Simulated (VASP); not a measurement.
# HgH in VASP: single point with PBE

Aim: the single point of HgH with PBE.

Everything below comes from runs of VASP 6.6.1. Logs are shortened: lines on timing, memory, paths and dates and some standing lists are left out, and cuts for length are marked.

## (1) The cell of the first run

The typed cell holds 4 atoms: a = 3.130 Å, b = 6.268 Å, c = 3.712 Å, α = 90.00°, β = 90.25°, γ = 90.00°.

## (2) Single point, PBE

Contents of INCAR:

```
ALGO = Normal ; EDIFF = 1E-6
ENCUT = 550 ; GGA = PE
GGA_COMPAT = False ; ISIF = 2
ISMEAR = 0 ; LASPH = True
LCHARG = False ; LREAL = False
LWAVE = False ; NBANDS = 29
NELM = 120 ; PREC = Accurate
SIGMA = 0.1
```

Contents of KPOINTS:

```
k-points
0
Gamma
  12 6 10
```

Contents of POSCAR:

```
HgH
1.0
    3.0454974321      0.0000000000      0.7230183786
    0.0000000000      6.2677982087      0.0000000000
   -0.8730428115      0.0000000000      3.6083504215
Hg H
2 2
Direct
    0.4995891885      0.2500000000      1.0004237348
    0.5001877855      0.7500000000     -0.0005565767
    0.4995803978      0.2500000000      0.5003994082
    0.5003752334      0.7500000000      0.4994660389
```

Potentials or basis: VASP PAW PBE potentials, release 64 (Hg_sv_GW, H).

Started as:

```bash
cat potpaw_PBE.64/Hg_sv_GW/POTCAR potpaw_PBE.64/H/POTCAR > POTCAR
mpirun -np 1 vasp_std > vasp.out
```

OUTCAR:

```text
EDIFF = 1E-6
   ENCUT = 550
   GGA = PE
   ISIF = 2
   ISMEAR = 0
   LASPH = True
   LREAL = False
   NELM = 120
   PREC = Accurate

 ion  position               nearest neighbor table
   1  0.500  0.250  0.000-   3 1.86   3 1.86   2 3.13   2 3.13
   2  0.500  0.750  0.999-   4 1.86   4 1.86   1 3.13   1 3.13
   3  0.500  0.250  0.500-   1 1.86   1 1.86
   4  0.500  0.750  0.499-   2 1.86   2 1.86

  LATTYP: Found a simple monoclinic cell.
 ALAT       =     3.1301453935
 B/A-ratio  =     2.0023984258
 C/A-ratio  =     1.1860359670
 COS(beta)  =    -0.0042980708

  Lattice vectors:

 A1 = (   3.0454974321,   0.0000000000,   0.7230183786)
 A2 = (   0.0000000000,   6.2677982087,   0.0000000000)
 A3 = (  -0.8730428115,   0.0000000000,   3.6083504215)

Analysis of symmetry for initial positions (statically):
=====================================================================
 Subroutine PRICEL returns:
 Original cell was already a primitive cell.

 Routine SETGRP: Setting up the symmetry group for a
 simple monoclinic supercell.

 Subroutine GETGRP returns: Found  2 space group operations
 (whereof  1 operations were pure point group operations)
 out of a pool of  4 trial point group operations.

The static configuration has the point symmetry C_1 .
 The point group associated with its full space group is C_1h.

Analysis of symmetry for dynamics (positions and initial velocities):
=====================================================================
 Subroutine PRICEL returns:
 Original cell was already a primitive cell.

 Routine SETGRP: Setting up the symmetry group for a
 simple monoclinic supercell.

 Subroutine GETGRP returns: Found  2 space group operations
 (whereof  1 operations were pure point group operations)
 out of a pool of  4 trial point group operations.

The dynamic configuration has the point symmetry C_1 .
 The point group associated with its full space group is C_1h.

 Subroutine INISYM returns: Found  2 space group operations
 (whereof  1 operations are pure point group operations),
 and found     1 'primitive' translations

----------------------------------------------------------------------------------------

                                     Primitive cell

  volume of cell :      72.8346

  direct lattice vectors                    reciprocal lattice vectors
     3.045497432  0.000000000  0.723018379     0.310517326  0.000000000  0.075129876
     0.000000000  6.267798209  0.000000000     0.000000000  0.159545660  0.000000000
    -0.873042811  0.000000000  3.608350421    -0.062219493  0.000000000  0.262080898

  length of vectors
     3.130145394  6.267798209  3.712465019     0.319476929  0.159545660  0.269365296

  position of ions in fractional coordinates (direct lattice)
     0.499589189  0.250000000  0.000423735
     0.500187786  0.750000000  0.999443423
     0.499580398  0.250000000  0.500399408
     0.500375233  0.750000000  0.499466039

  ion indices of the primitive-cell ions
   primitive index   ion index
                 1           1
                 2           2
                 3           3
                 4           4

----------------------------------------------------------------------------------------

 KPOINTS: k-points

Automatic generation of k-mesh.
 Grid dimensions read from file:
 generate k-points for:   12    6   10

 Generating k-lattice:

  Cartesian coordinates                     Fractional coordinates (reciprocal lattice)
     0.025876444  0.000000000  0.006260823     0.083333333  0.000000000 -0.000000000
     0.000000000  0.026590943  0.000000000     0.000000000  0.166666667  0.000000000
    -0.006221949  0.000000000  0.026208090     0.000000000  0.000000000  0.100000000

  Length of vectors
     0.026623077  0.026590943  0.026936530

  Shift w.r.t. Gamma in fractional coordinates (k-lattice)
     0.000000000  0.000000000  0.000000000

 Subroutine IBZKPT returns following result:
 ===========================================

 Found    248 irreducible k-points:

 Following reciprocal coordinates:
            Coordinates               Weight
  0.000000  0.000000  0.000000      1.000000
  0.083333  0.000000  0.000000      2.000000
  0.166667  0.000000  0.000000      2.000000
  0.250000  0.000000  0.000000      2.000000
  0.333333  0.000000  0.000000      2.000000
  0.416667  0.000000  0.000000      2.000000
[... 16 lines left out ...]
  0.083333  0.500000  0.000000      2.000000
  0.166667  0.500000  0.000000      2.000000
 [... further k-points ...]
   k-points           NKPTS =    248   k-points in BZ     NKDIM =    248   number of bands    NBANDS=     29
   number of dos      NEDOS =    301   number of ions     NIONS =      4
   total plane-waves  NPLWV =  32256
   dimension x,y,z NGX =    24 NGY =   48 NGZ =   28
   dimension x,y,z NGXF=    48 NGYF=   96 NGZF=   56
   ions per type =               2   2
   NGX,Y,Z   is equivalent  to a cutoff of  12.75, 12.73, 12.54 a.u.
   NGXF,Y,Z  is equivalent  to a cutoff of  25.49, 25.46, 25.08 a.u.
 SYSTEM =  unknown system
   PREC   = accura    normal or accurate (medium, high low for compatibility)
   ISTART =      0    job   : 0-new  1-cont  2-samecut
   ICHARG =      2    charge: 1-file 2-atom 10-const
   ISPIN  =      1    spin polarized calculation?
   LNONCOLLINEAR =      F non collinear calculations
   LSORBIT =      F    spin-orbit coupling
   LASPH  =      T    aspherical Exc in radial PAW
   ENCUT  =  550.0 eV  40.42 Ry    6.36 a.u.   5.99 11.99  7.10*2*pi/ulx,y,z
   NELM   =    120;   NELMIN=  2; NELMDL= -5     # of ELM steps
   EDIFF  = 0.1E-05   stopping-criterion for ELM
   LREAL  =      F    real-space projection
   EDIFFG = 0.1E-04   stopping-criterion for IOM
   NSW    =      0    number of steps for IOM
   IBRION =     -1    ionic relax: 0-MD 1-quasi-New 2-CG
   NFREE  =      0    steps in history (QN), initial steepest desc. (CG)
   ISIF   =      2    stress and relaxation
   ISYM   =      2    0-nonsym 1-usesym 2-fastsym
   POTIM  = 0.5000    time-step for ionic-motion
   TEBEG  =    0.0;   TEEND  =   0.0 temperature during run
   PSTRESS=    0.0 pullay stress
   NELECT =      42.0000    total number of electrons
   NUPDOWN=      -1.0000    fix difference up-down
   EMIN   =  10.00;   EMAX   =-10.00  energy-range for DOS
   EFERMI =   0.00;   METHOD = LEGACY
   ISMEAR =     0;   SIGMA  =   0.10  broadening in eV -4-tet -1-fermi 0-gaus
   EFERMI_NEDOS =   21; number of points for ismear=-14 and -15
   IALGO  =     38    algorithm
   IMIX   =      4    mixing-type and parameters
     AMIX     =   0.40;   BMIX     =  1.00
     AMIX_MAG =   1.60;   BMIX_MAG =  1.00
  volume/ion in A,a.u.               =      18.21       122.88
  Fermi-wavevector in a.u.,A,eV,Ry     =   1.362632  2.575001 25.262841  1.856766
  Thomas-Fermi vector in A             =   2.489105
   LORBIT       =      0    0 simple, 1 ext, 2 COOP (PROOUT), +10 PAW based schemes
   GGA     = PE    functional components
   LHFCALC =     F    Hartree Fock is set to
   AEXX    =    0.0000 exact exchange contribution
   IVDW    =     0    specifies the selected vdW correction
   LEPSILON=     F    determine dielectric tensor
   LRPA    =     F    only Hartree local field effects (RPA)
 non-spin polarized calculation
 Gauss-broadening in eV      SIGMA  =   0.10
  energy-cutoff  :      550.00
  volume of cell :       72.83
 maximum number of plane-waves:      2168
   NGX = 11   NGY = 23   NGZ = 15

 number of electron      42.0000013 magnetization

 Free energy of the ion-electron system (eV)
  ---------------------------------------------------
  ext. energy  EPLUGINS =         0.00000000
  ---------------------------------------------------
  free energy    TOTEN  =        -5.83107243 eV

  energy without entropy =       -5.82755625  energy(sigma->0) =       -5.82931434

 E-fermi :   3.1254     XC(G=0):  -9.3090

 val. band max:        3.1254134717   @ k =   0.0833   0.1667   0.2000
 cond. band min:       3.1389405306   @ k =  -0.4167   0.1667   0.2000
 fundamental gap:      0.0135270590
 Fermi energy:         3.1254163259

 k-point     1 :       0.0000    0.0000    0.0000
  band No.  band energies     occupation
      1    -112.3045      2.00000
      2    -112.3039      2.00000
      3     -60.6902      2.00000
      4     -60.6883      2.00000
      5     -60.6137      2.00000
      6     -60.5873      2.00000
[... 21 lines left out ...]
     28      13.0002      0.00000
     29      13.2941      0.00000

 k-point     2 :       0.0833    0.0000    0.0000
  band No.  band energies     occupation
      1    -112.3044      2.00000
      2    -112.3038      2.00000
      3     -60.6901      2.00000
      4     -60.6882      2.00000
      5     -60.6135      2.00000
      6     -60.5891      2.00000
[... 21 lines left out ...]
     28      13.1126      0.00000
     29      13.8216      0.00000

 k-point     3 :       0.1667    0.0000    0.0000
  band No.  band energies     occupation
      1    -112.3043      2.00000
      2    -112.3037      2.00000
      3     -60.6897      2.00000
      4     -60.6879      2.00000
      5     -60.6131      2.00000
      6     -60.5941      2.00000
[... 21 lines left out ...]
     28      12.6041      0.00000
     29      13.4405      0.00000

 k-point     4 :       0.2500    0.0000    0.0000
  band No.  band energies     occupation
      1    -112.3041      2.00000
      2    -112.3036      2.00000
      3     -60.6892      2.00000
      4     -60.6874      2.00000
      5     -60.6126      2.00000
      6     -60.6008      2.00000
[... 21 lines left out ...]
     28      12.7929      0.00000
     29      13.2353      0.00000

 k-point     5 :       0.3333    0.0000    0.0000
  band No.  band energies     occupation
      1    -112.3040      2.00000
      2    -112.3034      2.00000
      3     -60.6887      2.00000
      4     -60.6869      2.00000
      5     -60.6121      2.00000
      6     -60.6074      2.00000
[... 21 lines left out ...]
     28      12.4269      0.00000
     29      13.9957      0.00000
[... 510 lines left out ...]
     28      12.2830      0.00000
     29      12.4295      0.00000

 k-point    22 :       0.0000    0.5000    0.0000
  band No.  band energies     occupation
      1    -112.3042      2.00000
      2    -112.3042      2.00000
      3     -60.6892      2.00000
      4     -60.6892      2.00000
      5     -60.6005      2.00000
      6     -60.6005      2.00000
[... 21 lines left out ...]
     28      13.2668      0.00000
     29      14.8164      0.00000

 k-point    23 :       0.0833    0.5000    0.0000
  band No.  band energies     occupation
      1    -112.3041      2.00000
      2    -112.3041      2.00000
      3     -60.6891      2.00000
      4     -60.6891      2.00000
      5     -60.6004      2.00000
      6     -60.6004      2.00000
[... 21 lines left out ...]
     28      11.8368      0.00000
     29      15.5766      0.00000

 k-point    24 :       0.1667    0.5000    0.0000
  band No.  band energies     occupation
      1    -112.3040      2.00000
      2    -112.3040      2.00000
      3     -60.6888      2.00000
      4     -60.6888      2.00000
      5     -60.6000      2.00000
      6     -60.6000      2.00000
[... 21 lines left out ...]
     28      10.2650      0.00000
     29      15.8622      0.00000

 [... further k-points ...]
[... 5 lines left out ...]
  --------------------------------------------------------------------------------------
  -------------------------------------------------------------------------------------
  Total       -0.0971632     -0.1080055     -0.1126220      0.0000000      0.0000000      0.0166587
  in kB       -2.1373441     -2.3758473     -2.4773980      0.0000000      0.0000000      0.3664488
  external PRESSURE =      -2.3301965 kB  Pullay stress =       0.0000000 kB

 VOLUME and BASIS-vectors are now :
 -----------------------------------------------------------------------------
  energy-cutoff  :      550.00
  volume of cell :       72.83
      direct lattice vectors                 reciprocal lattice vectors
     3.045497432  0.000000000  0.723018379     0.310517326  0.000000000  0.075129876
     0.000000000  6.267798209  0.000000000     0.000000000  0.159545660  0.000000000
    -0.873042811  0.000000000  3.608350421    -0.062219493  0.000000000  0.262080898

 POSITION                                       TOTAL-FORCE (eV/Angst)
 -----------------------------------------------------------------------------------
      1.52113      1.56695      0.36274         0.000192      0.000000     -0.000521
      0.65076      4.70085      3.96799         0.000576      0.000000      0.000655
      1.08460      1.56695      2.16682         0.000270      0.000000     -0.000329
      1.08784      4.70085      2.16403        -0.001037      0.000000      0.000194
 -----------------------------------------------------------------------------------
    total drift:                                0.000001     -0.000000      0.000036

  FREE ENERGIE OF THE ION-ELECTRON SYSTEM (eV)
  ---------------------------------------------------
  free  energy   TOTEN  =        -5.8310724275 eV

  energy  without entropy=       -5.8275562540  energy(sigma->0) =       -5.82931434
```

Run time: 2.7 min. Hardware: 1 thread of AMD EPYC 9R45 (Zen 5), shared host; peak memory 0.59 GiB.

Results:

```
Free energy            : -5.8311 eV
Pressure               : -0.2 GPa
Band gap on the k mesh : zero (bands 21 and 22 overlap by 7.97 eV)
```

Caveat: spin-orbit coupling is left out, which moves the levels of the heavy elements.
